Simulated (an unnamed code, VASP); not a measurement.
# One calculation of TaHO2, two programs

```xyz
8
Lattice="1.4769 -2.5580 -0.0001 -4.4300 -2.5576 0.0007 -0.0006 -0.0003 -5.0511" Properties=species:S:1:pos:R:3 pbc="T T T"
Ta   -2.5846   -3.1975    0.0021
Ta   -1.1080   -0.6397   -0.0014
H    -4.0599   -2.3439   -2.3922
H    -1.1065   -2.3441   -2.6580
O    -2.5867   -4.9040   -3.7841
O    -1.1063   -2.3440   -3.7348
O    -2.5826   -4.9016   -1.3155
O    -1.1099   -2.3460   -1.2662
```

Change from the starting cell: cell x2, atoms moved at random (sigma 0.05 Å) and cell strained at random (1.5 %), then relaxed without symmetry.

Alike in both runs: functional PBE; k mesh 8 × 4 × 4; occupations gaussian, width 0.2 eV; no spin polarisation.

The unnamed code relaxed the structure, and its values are those at the end. VASP's run is a single point on that final structure, the one shown.

|  | VASP | unnamed code |
| --- | --- | --- |
| version | VASP 6.6.1 | unnamed code |
| potentials or method | VASP PAW PBE potentials, release 64 (Ta_pv, H, O), cutoff 520 eV | scalar-relativistic, plane waves, PAW |
| valence electrons in the cell | 48 | 52 |

VASP gave:

- gap on the k mesh at the Fermi level (eV): 1.28
- least direct gap on the mesh (eV): 1.85
- pressure (GPa): 0.5
- rms of the force components (eV/Å): 0.033

Problem. Estimate the unnamed code's values.

Solution. gap on the k mesh at the Fermi level (eV): 1.29; least direct gap on the mesh (eV): 1.85; pressure (GPa): 0.0; rms of the force components (eV/Å): 0.001.

With one functional, cell and mesh, what is left measures potentials, basis and numerics. VASP's potentials hold 48 valence electrons a cell and the unnamed code's 52, so a difference there can come from the potentials and not from the codes.

Spin-orbit coupling is off throughout.

Cost of the runs:

- unnamed code: 9.4 min of wall time on 1 thread of an Arm Neoverse N1, started by `dft run input.yaml --threads 1 --pin off --max-ram 2560MiB --backend cpu --events-out ev --progress --plain --runs-dir out`.

Each run was timed once on a host shared with other jobs, which can slow it. The unnamed code's time covers its whole relaxation, of 16 steps. The unnamed code was a development build. These times show the scale of the cost.
